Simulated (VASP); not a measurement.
# Al17N16 (a cell with a defect) in VASP: settings compared

Al17N16 (a cell with a defect) is run at these levels: PBE, PBE0; tasks: single point.

Program: VASP 6.6.1. These are calculated values, not measurements. Logs are shortened: lines on timing, memory, paths and dates and some standing lists are left out, and cuts for length are marked.

**1. The cell of the first run**

The cell holds a defect, 33 atoms: a = 6.260 Å, b = 6.260 Å, c = 10.035 Å, α = 90.00°, β = 90.00°, γ = 120.00°.

**2. Single point, PBE**

INCAR reads:

```
ALGO     = Normal         # electronic algorithm
EDIFF    = 1E-6           # SCF threshold, eV
ENCUT    = 520            # plane-wave cutoff, eV
GGA      = PE             # functional
GGA_COMPAT= False        
ISIF     = 2              # what is computed and relaxed
ISMEAR   = -1             # smearing method
LASPH    = True           # aspherical terms in the spheres
LCHARG   = False          # write CHGCAR
LREAL    = Auto         
LWAVE    = False          # write WAVECAR
NBANDS   = 88             # bands
NELECT   = 130.0        
NELM     = 120            # most SCF steps
PREC     = Accurate       # precision mode
SIGMA    = 0.01           # smearing width, eV
```

KPOINTS reads:

```
k-points
0
Gamma
  1 1 1
```

POSCAR reads:

```
Al17N16
1.0
    6.2595139100      0.0000000600      0.0000000000
   -3.1297570100      5.4208980300      0.0000000000
    0.0000000000      0.0000000000     10.0348065900
Al N
17 16
Direct
    0.3640206906      0.1906488505      0.2910935028
    0.1661030382      0.3367674470      0.5121581521
    0.3448865316      0.1819809142      0.7386298813
    0.1763989353      0.3440933548      0.9877310450
    0.3326655085      0.6683759702      0.2592309056
    0.1678721511      0.8331228451      0.4930414907
    0.3349378003      0.6660756133      0.7483227437
    0.1579189859      0.8429319211      0.9340709177
    0.8313286692      0.1696733539      0.2572350525
    0.6770280936      0.3239666103      0.5182629036
    0.8355861686      0.1654017369      0.7590970420
    0.6642775468      0.3366739146      0.9973460784
    0.8104135896      0.6370392751      0.2910568304
    0.6642305822      0.8348924726      0.5121329399
    0.8189729355      0.6560881483      0.7385890235
    0.6569539755      0.8246028492      0.9877620372
    0.0417671806     -0.0406318291      0.1339170803
    0.3467368194      0.1814572002      0.4767858710
    0.1706503906      0.3117326650      0.1930218567
    0.3495429683      0.1930051023      0.9262601044
    0.1617782446      0.3371869347      0.6988199461
    0.3400229376      0.6609552439      0.4500278067
    0.1551287701      0.8459502402      0.2823698668
    0.3287417581      0.6722948781      0.9412362775
    0.1648792519      0.8360882210      0.7121640000
    0.8380539411      0.1629514049      0.4443189772
    0.6673425898      0.3336956257      0.2046606461
    0.8354132001      0.1655980144      0.9548352441
    0.6770500826      0.3239108999      0.6989993217
    0.8195477378      0.6542541349      0.4767597618
    0.6892580896      0.8303720036      0.1930278359
    0.8078619274      0.6513505570      0.9261990171
    0.6638067738      0.8392321595      0.6987867616
```

Potentials or basis: VASP PAW PBE potentials, release 64 (Al, N).

Started as:

```bash
cat potpaw_PBE.64/Al/POTCAR potpaw_PBE.64/N/POTCAR > POTCAR
mpirun -np 1 vasp_gam > vasp.out
```

OUTCAR:

```text
EDIFF = 1E-6
   ENCUT = 520
   GGA = PE
   ISIF = 2
   ISMEAR = -1
   LASPH = True
   LREAL = Auto
   NELECT = 130.0
   NELM = 120
   PREC = Accurate

 ion  position               nearest neighbor table
   1  0.364  0.191  0.291-  27 1.86  18 1.87  23 1.88  19 1.98  17 2.39  13 2.79   6 2.81  10 2.85
                             2 2.90   9 3.01   5 3.11   5 3.19   9 3.29
   2  0.166  0.337  0.512-  18 1.86  22 1.87  21 1.87  26 1.91   1 2.90   3 2.91   7 2.97  10 3.02
                            11 3.06   6 3.11   5 3.11  14 3.12   9 3.14  14 3.14   6 3.16  10 3.24
   3  0.345  0.182  0.739-  29 1.85  21 1.88  20 1.88  25 1.89   8 2.69  10 2.86   2 2.91  15 2.97
                             7 3.06   4 3.08   6 3.11  12 3.12  11 3.13  11 3.14   7 3.20  15 3.29
   4  0.176  0.344  0.988-  24 1.84  20 1.86  28 1.88  19 2.07  17 2.58  11 2.95   7 2.97  16 3.01
                             3 3.08  12 3.08   8 3.13  12 3.18   8 3.23   5 3.24  16 3.25   9 3.29
   5  0.333  0.668  0.259-  22 1.92  23 1.94  31 2.05  19 2.05   6 2.95   1 3.11  13 3.11  14 3.11
                             2 3.11   9 3.13   9 3.13  13 3.19   1 3.19  16 3.24   4 3.24
   6  0.168  0.833  0.493-  30 1.90  18 1.90  22 1.92  23 2.12  25 2.20   1 2.81  13 2.81   5 2.95
                            15 3.11   3 3.11   2 3.11  14 3.11   7 3.14  10 3.14  10 3.14  14 3.16
   7  0.335  0.666  0.748-  33 1.85  21 1.85  25 1.88  24 1.94   8 2.67   2 2.97  14 2.97   4 2.97
                            16 2.97  15 3.06   3 3.06  11 3.13  11 3.13   6 3.14   3 3.20  15 3.20
   8  0.158  0.843  0.934-  24 1.85  32 1.90  20 1.90  25 2.23  17 2.37   7 2.67  15 2.69   3 2.69
                            16 3.13   4 3.13  12 3.19  12 3.19   4 3.23  16 3.23
   9  0.831  0.170  0.257-  27 1.85  26 1.88  31 1.96  19 1.96  17 2.59   1 3.01  13 3.01  10 3.11
                             5 3.13   5 3.13  14 3.14   2 3.14  12 3.17  16 3.29  13 3.29   1 3.29
  10  0.677  0.324  0.518-  29 1.81  18 1.84  30 1.84  26 1.90   1 2.85  13 2.85  15 2.86   3 2.86
                            11 2.97   2 3.02  14 3.02   9 3.11   6 3.14   6 3.14  14 3.24   2 3.24
  11  0.836  0.165  0.759-  29 1.82  33 1.87  21 1.87  28 1.96   4 2.95  16 2.95  10 2.97  12 3.03
                             2 3.06  14 3.06   3 3.13  15 3.13   7 3.13   7 3.13   3 3.14  15 3.14
  12  0.664  0.337  0.997-  32 1.85  20 1.85  28 1.90  27 2.08  11 3.03  16 3.08   4 3.08   3 3.12
                            15 3.12   9 3.17  16 3.18   4 3.18   8 3.19   8 3.19
  13  0.810  0.637  0.291-  27 1.86  30 1.87  23 1.88  31 1.98  17 2.39   1 2.79   6 2.81  10 2.85
                            14 2.90   9 3.01   5 3.11   5 3.19   9 3.29
  14  0.664  0.835  0.512-  30 1.86  22 1.87  33 1.87  26 1.91  13 2.90  15 2.90   7 2.97  10 3.02
                            11 3.06   6 3.11   5 3.11   2 3.12   9 3.14   2 3.14   6 3.16  10 3.24
  15  0.819  0.656  0.739-  29 1.85  33 1.88  32 1.88  25 1.89   8 2.69  10 2.86  14 2.90   3 2.97
                             7 3.06  16 3.08   6 3.11  12 3.12  11 3.13  11 3.14   7 3.20   3 3.29
  16  0.657  0.825  0.988-  24 1.84  32 1.86  28 1.88  31 2.07  17 2.58  11 2.95   7 2.97   4 3.01
                            15 3.08  12 3.08   8 3.13  12 3.18   8 3.23   5 3.24   4 3.25   9 3.29
  17  0.042  0.959  0.134-  23 1.93  19 2.02  31 2.02   8 2.37   1 2.39  13 2.39   4 2.58  16 2.58
                             9 2.59
  18  0.347  0.181  0.477-  10 1.84   2 1.86   1 1.87   6 1.90
  19  0.171  0.312  0.193-   9 1.96   1 1.98  17 2.02   5 2.05   4 2.07
  20  0.350  0.193  0.926-  12 1.85   4 1.86   3 1.88   8 1.90
  21  0.162  0.337  0.699-   7 1.85  11 1.87   2 1.87   3 1.88
  22  0.340  0.661  0.450-   2 1.87  14 1.87   6 1.92   5 1.92
  23  0.155  0.846  0.282-   1 1.88  13 1.88  17 1.93   5 1.94   6 2.12
  24  0.329  0.672  0.941-   4 1.84  16 1.84   8 1.85   7 1.94
  25  0.165  0.836  0.712-   7 1.88   3 1.89  15 1.89   6 2.20   8 2.23
  26  0.838  0.163  0.444-   9 1.88  10 1.90  14 1.91   2 1.91
  27  0.667  0.334  0.205-   9 1.85  13 1.86   1 1.86  12 2.08
  28  0.835  0.166  0.955-   4 1.88  16 1.88  12 1.90  11 1.96
  29  0.677  0.324  0.699-  10 1.81  11 1.82  15 1.85   3 1.85
  30  0.820  0.654  0.477-  10 1.84  14 1.86  13 1.87   6 1.90
  31  0.689  0.830  0.193-   9 1.96  13 1.98  17 2.02   5 2.05  16 2.07
  32  0.808  0.651  0.926-  12 1.85  16 1.86  15 1.88   8 1.90
  33  0.664  0.839  0.699-   7 1.85  11 1.87  14 1.87  15 1.88

  LATTYP: Found a hexagonal cell.
 ALAT       =     6.2595139100
 C/A-ratio  =     1.6031287308

  Lattice vectors:

 A1 = (   6.2595139100,   0.0000000600,   0.0000000000)
 A2 = (  -3.1297570100,   5.4208980300,   0.0000000000)
 A3 = (   0.0000000000,   0.0000000000,  10.0348065900)

Analysis of symmetry for initial positions (statically):
=====================================================================
 Subroutine PRICEL returns:
 Original cell was already a primitive cell.

 Routine SETGRP: Setting up the symmetry group for a
 hexagonal supercell.

 Subroutine GETGRP returns: Found  1 space group operations
 (whereof  1 operations were pure point group operations)
 out of a pool of 24 trial point group operations.

The static configuration has the point symmetry C_1 .

Analysis of symmetry for dynamics (positions and initial velocities):
=====================================================================
[... 106 lines left out ...]
 Grid dimensions read from file:
 generate k-points for:    1    1    1

 Generating k-lattice:

  Cartesian coordinates                     Fractional coordinates (reciprocal lattice)
     0.159756813  0.092235641  0.000000000     1.000000000  0.000000000  0.000000000
    -0.000000002  0.184471279  0.000000000     0.000000000  1.000000000  0.000000000
     0.000000000  0.000000000  0.099653141     0.000000000  0.000000000  1.000000000

  Length of vectors
     0.184471279  0.184471279  0.099653141

  Shift w.r.t. Gamma in fractional coordinates (k-lattice)
     0.000000000  0.000000000  0.000000000

 Subroutine IBZKPT returns following result:
 ===========================================

 Found      1 irreducible k-points:

 Following reciprocal coordinates:
            Coordinates               Weight
  0.000000  0.000000  0.000000      1.000000
   k-points           NKPTS =      1   k-points in BZ     NKDIM =      1   number of bands    NBANDS=     88
   number of dos      NEDOS =    301   number of ions     NIONS =     33
   total plane-waves  NPLWV = 184320
   dimension x,y,z NGX =    48 NGY =   48 NGZ =   80
   dimension x,y,z NGXF=    96 NGYF=   96 NGZF=  160
   ions per type =              17  16
   NGX,Y,Z   is equivalent  to a cutoff of  12.75, 12.75, 13.25 a.u.
   NGXF,Y,Z  is equivalent  to a cutoff of  25.50, 25.50, 26.51 a.u.
 SYSTEM =  unknown system
   PREC   = accura    normal or accurate (medium, high low for compatibility)
   ISTART =      0    job   : 0-new  1-cont  2-samecut
   ICHARG =      2    charge: 1-file 2-atom 10-const
   ISPIN  =      1    spin polarized calculation?
   LNONCOLLINEAR =      F non collinear calculations
   LSORBIT =      F    spin-orbit coupling
   LASPH  =      T    aspherical Exc in radial PAW
   ENCUT  =  520.0 eV  38.22 Ry    6.18 a.u.  11.64 11.64 18.66*2*pi/ulx,y,z
   NELM   =    120;   NELMIN=  2; NELMDL= -5     # of ELM steps
   EDIFF  = 0.1E-05   stopping-criterion for ELM
   LREAL  =      T    real-space projection
   EDIFFG = 0.1E-04   stopping-criterion for IOM
   NSW    =      0    number of steps for IOM
   IBRION =     -1    ionic relax: 0-MD 1-quasi-New 2-CG
   NFREE  =      0    steps in history (QN), initial steepest desc. (CG)
   ISIF   =      2    stress and relaxation
   ISYM   =      2    0-nonsym 1-usesym 2-fastsym
   POTIM  = 0.5000    time-step for ionic-motion
   TEBEG  =    0.0;   TEEND  =   0.0 temperature during run
   PSTRESS=    0.0 pullay stress
   NELECT =     130.0000    total number of electrons
   NUPDOWN=      -1.0000    fix difference up-down
   EMIN   =  10.00;   EMAX   =-10.00  energy-range for DOS
   EFERMI =   0.00;   METHOD = LEGACY
   ISMEAR =    -1;   SIGMA  =   0.01  broadening in eV -4-tet -1-fermi 0-gaus
   EFERMI_NEDOS =   21; number of points for ismear=-14 and -15
   IALGO  =     38    algorithm
   IMIX   =      4    mixing-type and parameters
     AMIX     =   0.40;   BMIX     =  1.00
     AMIX_MAG =   1.60;   BMIX_MAG =  1.00
  volume/ion in A,a.u.               =      10.32        69.63
  Fermi-wavevector in a.u.,A,eV,Ry     =   1.187633  2.244301 19.190645  1.410473
  Thomas-Fermi vector in A             =   2.323780
   LORBIT       =      0    0 simple, 1 ext, 2 COOP (PROOUT), +10 PAW based schemes
   GGA     = PE    functional components
   LHFCALC =     F    Hartree Fock is set to
   AEXX    =    0.0000 exact exchange contribution
   IVDW    =     0    specifies the selected vdW correction
   LEPSILON=     F    determine dielectric tensor
   LRPA    =     F    only Hartree local field effects (RPA)
 non-spin polarized calculation
  energy-cutoff  :      520.00
  volume of cell :      340.50
 maximum number of plane-waves:      4582
 NGX is ok and might be reduce to    48

 number of electron     130.0000006 magnetization

 Free energy of the ion-electron system (eV)
  ---------------------------------------------------
  ext. energy  EPLUGINS =         0.00000000
  ---------------------------------------------------
  free energy    TOTEN  =      -234.44323788 eV

  energy without entropy =     -234.44323788  energy(sigma->0) =     -234.44323788

 E-fermi :   9.1837     XC(G=0): -10.9237

 val. band max:        8.9408913946   @ k =   0.0000   0.0000   0.0000
 cond. band min:      10.2414733461   @ k =   0.0000   0.0000   0.0000
 fundamental gap:      1.3005819515
 Fermi energy:         9.1837202919

 k-point     1 :       0.0000    0.0000    0.0000
  band No.  band energies     occupation
      1      -8.9476      2.00000
      2      -8.0421      2.00000
      3      -7.8290      2.00000
      4      -7.0258      2.00000
      5      -6.9856      2.00000
      6      -6.8572      2.00000
[... 69 lines left out ...]
     76      12.4529      0.00000
     77      12.6056      0.00000
 [bands above 77 left out]

------------------------ aborting loop because EDIFF is reached ----------------------------------------

  FORCE on cell =-STRESS in cart. coord.  units (eV):
  Direction    XX          YY          ZZ          XY          YZ          ZX
  --------------------------------------------------------------------------------------
  -------------------------------------------------------------------------------------
  Total       15.4058614     21.3497379      2.7492499      5.1368953     -0.7093935      1.2423821
  in kB       72.4896017    100.4574787     12.9361175     24.1707676     -3.3379280      5.8458131
  external PRESSURE =      61.9610660 kB  Pullay stress =       0.0000000 kB

 VOLUME and BASIS-vectors are now :
 -----------------------------------------------------------------------------
  energy-cutoff  :      520.00
  volume of cell :      340.50
      direct lattice vectors                 reciprocal lattice vectors
     6.259513910  0.000000060  0.000000000     0.159756813  0.092235641  0.000000000
    -3.129757010  5.420898030  0.000000000    -0.000000002  0.184471279  0.000000000
     0.000000000  0.000000000 10.034806590     0.000000000  0.000000000  0.099653141

 POSITION                                       TOTAL-FORCE (eV/Angst)
 -----------------------------------------------------------------------------------
      1.68191      1.03349      2.92107        -0.007253     -0.009696     -0.005156
     -0.01428      1.82558      5.13941         0.003965      0.000409     -0.004618
      1.58927      0.98650      7.41201        -0.002809     -0.005515      0.001918
      0.02724      1.86529      9.91169         0.002470     -0.002294      0.005830
     -0.00953      3.62320      2.60133         0.001135     -0.000099     -0.007125
     -1.55667      4.51627      4.94758        -0.000099      0.001325     -0.008861
[... 25 lines left out ...]
      3.01825      3.53090      9.29423        -0.001784     -0.002185      0.003775
      1.52851      4.54939      7.01219         0.002884      0.000841      0.002745
 -----------------------------------------------------------------------------------
    total drift:                               -0.002117     -0.000504      0.009067

  FREE ENERGIE OF THE ION-ELECTRON SYSTEM (eV)
  ---------------------------------------------------
  free  energy   TOTEN  =      -234.4432378753 eV

  energy  without entropy=     -234.4432378753  energy(sigma->0) =     -234.44323788
```

Wall time 2.5 min (1 thread of Intel Xeon (Emerald Rapids), shared host); peak memory 0.4 GiB.

What came out:

- Free energy: -234.4432 eV
- Largest force: 0.014 eV/Å

Forces in eV/Å, atoms in the order of the input:
```
Al  -0.007 -0.010 -0.005
Al   0.004  0.000 -0.005
Al  -0.003 -0.006  0.002
Al   0.002 -0.002  0.006
Al   0.001  0.000 -0.007
Al   0.000  0.001 -0.009
Al   0.002 -0.001  0.001
Al   0.001  0.000 -0.001
Al   0.004 -0.001 -0.005
Al  -0.007  0.003 -0.005
Al   0.003 -0.001  0.002
Al  -0.004  0.001 -0.002
Al   0.007  0.011 -0.006
Al   0.001 -0.005 -0.002
Al   0.004  0.003  0.003
Al   0.001  0.000  0.004
Al  -0.001  0.002  0.001
N    0.000  0.003 -0.001
N   -0.004  0.010  0.000
N    0.001  0.003  0.003
N    0.001 -0.003  0.003
N    0.004 -0.002  0.013
N    0.006 -0.004  0.005
N    0.002 -0.001  0.002
N   -0.002  0.001 -0.006
N   -0.001  0.001  0.006
N    0.002 -0.002 -0.005
N   -0.004  0.002  0.000
N    0.000  0.000  0.002
N   -0.002 -0.001  0.000
N   -0.010 -0.001  0.000
N   -0.002 -0.002  0.004
N    0.003  0.001  0.003
```

Caveat: the k points lie up to 1.16 Å⁻¹ apart, too coarse for converged energies, forces and pressures; the cell carries a net charge on a neutralising background, which shifts energy and pressure; the cell is charged against a uniform background, so pressure and absolute levels hang on convention.

[end of part 1 of 2]
